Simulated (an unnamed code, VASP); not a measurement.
**One calculation of MnCl3, two programs**

The input INCAR:

```
  ALGO = Normal
  EDIFF = 1E-7
  EDIFFG = -0.04
  ENCUT = 600
  GGA = PE
  IBRION = 2
  ISIF = 3
  ISMEAR = 0
  ISPIN = 2
  LASPH = T
  LCHARG = F
  LMAXMIX = 4
  LORBIT = 11
  LREAL = F
  LWAVE = F
  MAGMOM = 4 0 0 0
  NELM = 150
  NSW = 90
  PREC = Accurate
  SIGMA = 0.1
```

Contents of KPOINTS:

```
k-points
0
Gamma
  4 4 4
```

POSCAR

```
MnCl3
1.0
    0.0000000000      4.0426333600      4.0426333600
    4.0426333600      0.0000000000      4.0426333600
    4.0426333600      4.0426333600      0.0000000000
Mn Cl
1 3
Direct
    0.0000000000      0.0000000000      0.0000000000
    0.2500000000      0.2500000000      0.2500000000
    0.7500000000      0.7500000000      0.7500000000
    0.5000000000      0.5000000000      0.5000000000
```

Input for the unnamed code:

```yaml
crystal:
  lattice:
    - [0.0, 4.04263336, 4.04263336]
    - [4.04263336, 0.0, 4.04263336]
    - [4.04263336, 4.04263336, 0.0]
  atoms:
    - { symbol: Mn, position: [0.0, 0.0, 0.0], spin: 4.0 }
    - { symbol: Cl, position: [0.25, 0.25, 0.25] }
    - { symbol: Cl, position: [0.75, 0.75, 0.75] }
    - { symbol: Cl, position: [0.5, 0.5, 0.5] }
basis:
  ecutwfc: 420
kpoints:
  mp_grid: { grid: [4, 4, 4] }
hamiltonian:
  xc: pbe
scf:
  occupations: { method: gaussian, width: 0.1 }
  lower_state_search: "off"
output:
  forces: true
  stress: true
  eigenvalues: true
  populations: true
magnetization:
  spin_polarized: true
relax:
  adjacent_minimum: "off"
  f_tol: 0.04
  max_steps: 70
  cell: { stress_tol: 0.4 }
```

Change from the starting cell: species swapped into the Na3In type (Fm-3m, No. 225).

Alike in both runs: task relaxation of cell and atoms; functional PBE; k mesh 4 × 4 × 4; occupations gaussian, width 0.1 eV; collinear spin.

|  | VASP | unnamed code |
| --- | --- | --- |
| version | VASP 6.6.1 | unnamed code |
| potentials or method | VASP PAW PBE potentials, release 64 (Mn_pv, Cl), cutoff 600 eV | scalar-relativistic, plane waves, PAW |
| valence electrons in the cell | 34 | 36 |

The unnamed code gave:

| Item | Value |
| --- | --- |
| gap on the k mesh at the Fermi level, each at its own relaxed structure (eV) | none |
| net moment per atom (μB) | 1.00 |
| size of the moment on the site where the two differ most (μB) | 4.58 |
| relaxed volume (Å³/atom) | 19.81 |
| relaxed cell length with the largest relative difference (Å) | 4.821 |

Task: Which values does VASP return?

Result: gap on the k mesh at the Fermi level, each at its own relaxed structure (eV): none; net moment per atom (μB): 1.00; size of the moment on the site where the two differ most (μB): 4.48; relaxed volume (Å³/atom): 19.82; relaxed cell length with the largest relative difference (Å): 4.822.

Site moments also hang on the region over which each program counts them. A gap of «none» marks a metal or a gap that the smearing closes. VASP's potentials hold 34 valence electrons a cell and the unnamed code's 36, so a difference there can come from the potentials and not from the codes.

Noted on VASP's run: the volume moved by over 15 %.

How long it took:

- unnamed code: 23 s of wall time on 1 thread of an Arm Neoverse V2, started by `dft run input.yaml --threads 1 --pin off --max-ram 2048MiB --backend cpu --events-out ev --progress --plain --runs-dir out`.

Each run was timed once on a host shared with other jobs, which can slow it. The unnamed code's time covers its whole relaxation, of 7 steps. The unnamed code was a development build.
